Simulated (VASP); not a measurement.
A run of VASP 6.6.1 is set up as follows.

Contents of INCAR:

```
SYSTEM = SnGe3O8
  PREC = Accurate
  ENCUT = 520
  EDIFF = 1E-6
  ISMEAR = -1
  SIGMA = 0.05
  LREAL = .FALSE.
  LASPH = .TRUE.
  NELM = 120
  ALGO = Normal
  ISIF = 2
  LWAVE = .FALSE.
  LCHARG = .FALSE.
  GGA = PS
  NBANDS = 64
  GGA_COMPAT = .FALSE.
```

Contents of KPOINTS:

```
Automatic mesh
0
G
  5 5 2
  0 0 0
```

POSCAR

```
SnGe3O8
1.0
    4.7690460000      0.0000000000      0.0000000000
    0.0000000000      4.7690460000      0.0000000000
    0.0000000000      0.0000000000      5.7748969050
Sn Ge O
1 3 8
Direct
    0.0000000000      0.0000000000      0.0129510000
    0.0000000000      0.0000000000      0.5129510000
    0.5000000000      0.5000000000      0.2685650000
    0.5000000000      0.5000000000      0.7573360000
    0.3216500000      0.3216500000      0.0129500000
    0.3134490000      0.3134490000      0.5129510000
    0.6783500000      0.6783500000      0.0129500000
    0.6865510000      0.6865510000      0.5129510000
    0.1942090000      0.8057910000      0.2796160000
    0.1942090000      0.8057910000      0.7462850000
    0.8057910000      0.1942090000      0.2796160000
    0.8057910000      0.1942090000      0.7462850000
```

Potentials or basis: VASP PAW PBE potentials, release 64 (Sn_d, Ge_d, O).

The run is started by

```console
$ cat potpaw_PBE.64/Sn_d/POTCAR potpaw_PBE.64/Ge_d/POTCAR potpaw_PBE.64/O/POTCAR > POTCAR
$ mpirun -np 1 vasp_std > vasp.out
```

Question: What does it give for the band gap on the k mesh?

Answer: 0.90 eV.

Question: Predict the largest force.

Answer: 0.047 eV/Å.

Question: What does it give for the pressure?

Answer: -8.5 GPa.

Forces on the atoms (eV/Å):
```
Sn   0.000  0.000  0.000
Ge   0.000  0.000  0.000
Ge   0.000  0.000  0.002
Ge   0.000  0.000 -0.002
O    0.003  0.003  0.000
O   -0.012 -0.012  0.000
O   -0.003 -0.003  0.000
O    0.012  0.012  0.000
O    0.027 -0.027  0.028
O    0.027 -0.027 -0.028
O   -0.027  0.027  0.028
O   -0.027  0.027 -0.028
```

Caveat: the k points lie up to 0.54 Å⁻¹ apart; the PAW data sets were made with another functional, which shifts forces and pressure a little; spin-orbit coupling is left out, which moves the levels of the heavy elements.

The PBEsol single point behind this (12 atoms in its input) took 2.2 min (wall time) on one MPI rank of Intel Xeon (Emerald Rapids). The host was shared with other jobs.
